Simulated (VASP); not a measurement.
A run of VASP 6.6.1 is set up as follows.

File INCAR:

```
ALGO = Fast
EDIFF = 1E-6
ENCUT = 520
GGA = PE
ISIF = 2
ISMEAR = 0
LASPH = True
LCHARG = True
LELF = True
LREAL = False
LVHAR = True
LWAVE = False
NBANDS = 12
NELM = 80
PREC = Accurate
SIGMA = 0.15
```

Contents of KPOINTS:

```
k-points
0
Gamma
  18 18 18
```

Contents of POSCAR:

```
Ti
1.0
    0.0000000000      2.0079569494      2.0558584513
    1.9598498616      0.0000000000      2.0558584513
    1.9598498616      2.0079569494      0.0000000000
Ti
1
Direct
    0.0000000000      0.0000000000      0.0000000000
```

Potentials or basis: VASP PAW PBE potentials, release 64 (Ti_sv).

Run with:

```console
$ cat potpaw_PBE.64/Ti_sv/POTCAR > POTCAR
$ mpirun -np 1 vasp_std > vasp.out
```

Question: Estimate the pressure.

Answer: 8.3 GPa.

Question: Predict the band gap on the k mesh.

Answer: Zero (bands 6 and 7 overlap by 1.35 eV).

Stress tensor (GPa, compression positive):
```
9.17 0.00 0.00
0.00 8.31 0.00
0.00 0.00 7.49
```

Caveat: the cell differs from its parent crystal (normal strain along x -0.0467, normal strain along y -0.0233); the cell stands under pressure.

The PBE single point behind this needed 2.3 min of wall time on one MPI rank of Intel Xeon Platinum 8488C (Sapphire Rapids). The host was shared, so the time is rough.
